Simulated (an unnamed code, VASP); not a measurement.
**Al2Cu: VASP beside the unnamed code**

```
Al Cu
1.0
    -2.04463    2.09574    2.89123
     2.04463   -2.09574    2.89123
     2.04463    2.09574   -2.89123
Al Cu
2 1
Direct
  0.75000 0.25000 0.50000
  0.25000 0.75000 0.50000
  0.50000 0.50000 0.00000
```

Change from the starting cell: strain +0.0250 x Voigt [0, 1, 0, 0, 0, 0], atoms carried along.

Alike in both runs: task single point; functional PBE; k mesh 16 × 16 × 16; occupations gaussian, width 0.15 eV; no spin polarisation.

|  | VASP | unnamed code |
| --- | --- | --- |
| version | VASP 6.6.1 | unnamed code |
| potentials or method | VASP PAW PBE potentials, release 64 (Al, Cu) | scalar-relativistic, plane waves, PAW |
| plane-wave cutoff (eV) | 520 | 420 |
| valence electrons in the cell | 17 | 25 |

|  | VASP | unnamed code | unnamed code less VASP |
| --- | --- | --- | --- |
| gap on the k mesh at the Fermi level (eV) | none | none | - |
| pressure (GPa) | -2.0 | -2.2 | -0.12 |
| traceless stress, the component that is largest in VASP (GPa) | -2.32 | -2.32 | -0.008 |
| rms of the force components (eV/Å) | 0.048 | 0.048 | -0.0002 |

Atom by atom the forces differ by 0.000 eV/Å (rms over components). A gap of «none» marks a metal or a gap that the smearing closes. The functional is the same, so the differences come from potentials, cutoffs and numerics. VASP's potentials hold 17 valence electrons a cell and the unnamed code's 25, so a difference there can come from the potentials and not from the codes.

How long it took:

|  | VASP | unnamed code |
| --- | --- | --- |
| wall time | not given | 23 s |
| run on | 1 core | 1 thread |
| processor | Intel Xeon 6975P-C (Granite Rapids) | Intel Xeon Platinum 8259CL (Skylake/Cascade Lake) |
| launch command | `mpirun -np 1 vasp_std > vasp.out` | `dft run input.yaml --threads 1 --pin off --max-ram 2560MiB --backend cpu --events-out ev --progress --plain --runs-dir out` |

Each time is that of a single run on a shared host, so it is rough. A time includes anything else that the run computed. The unnamed code was a development build. These times show the scale of the cost.
